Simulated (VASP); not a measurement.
Here is a VASP 6.6.1 calculation.

INCAR

```
PREC     = Accurate       # precision mode
ENCUT    = 520            # plane-wave cutoff, eV
EDIFF    = 1E-7           # SCF threshold, eV
ISMEAR   = 0              # smearing method
SIGMA    = 0.1            # smearing width, eV
LREAL    = False          # projectors in reciprocal space
LASPH    = True           # aspherical terms in the spheres
NELM     = 60             # most SCF steps
ALGO     = Normal         # electronic algorithm
ISIF     = 2              # what is computed and relaxed
LWAVE    = False          # write WAVECAR
LCHARG   = False          # write CHGCAR
GGA      = PE             # functional
NBANDS   = 24             # bands
```

Contents of KPOINTS:

```
regular mesh
0
Gamma
  6 6 4
```

File POSCAR:

```
ScH3
1.0
    5.4220043400      0.0000000000      0.0000000000
   -2.7110021700      4.6955935000      0.0000000000
    0.0000000000      0.0000000000      4.1868337200
Sc H
2 6
Direct
    0.3333333300      0.6666666700      0.7500000000
    0.6666666700      0.3333333300      0.2500000000
    0.8288193500      0.1711806500      0.7500000000
    0.3423613000      0.1711806500      0.7500000000
    0.1711806500      0.8288193500      0.2500000000
    0.6576387000      0.8288193500      0.2500000000
    0.8288193500      0.6576387000      0.7500000000
    0.1711806500      0.3423613000      0.2500000000
```

Potentials or basis: VASP PAW PBE potentials, release 64 (Sc_sv, H).

Command:

```sh
$ cat potpaw_PBE.64/Sc_sv/POTCAR potpaw_PBE.64/H/POTCAR > POTCAR
$ mpirun -np 1 vasp_std > vasp.out
```

Question: Estimate the largest force.

Answer: 0.746 eV/Å.

Question: Estimate the band gap on the k mesh.

Answer: Zero (filled and empty bands touch).

Question: Predict the pressure.

Answer: -20.5 GPa.

Forces in eV/Å, atoms in the order of the input:
```
Sc   0.000  0.000  0.000
Sc   0.000  0.000  0.000
H   -0.646  0.373  0.000
H    0.646  0.373  0.000
H    0.646 -0.373  0.000
H   -0.646 -0.373  0.000
H    0.000 -0.746  0.000
H    0.000  0.746  0.000
```

Caveat: the k points lie up to 0.38 Å⁻¹ apart.

Cost: the PBE single point behind this (8 atoms in its input) took 67 s of wall time on one MPI rank of Intel Xeon Platinum 8375C (Ice Lake). The host was shared with other jobs, which can slow a run.
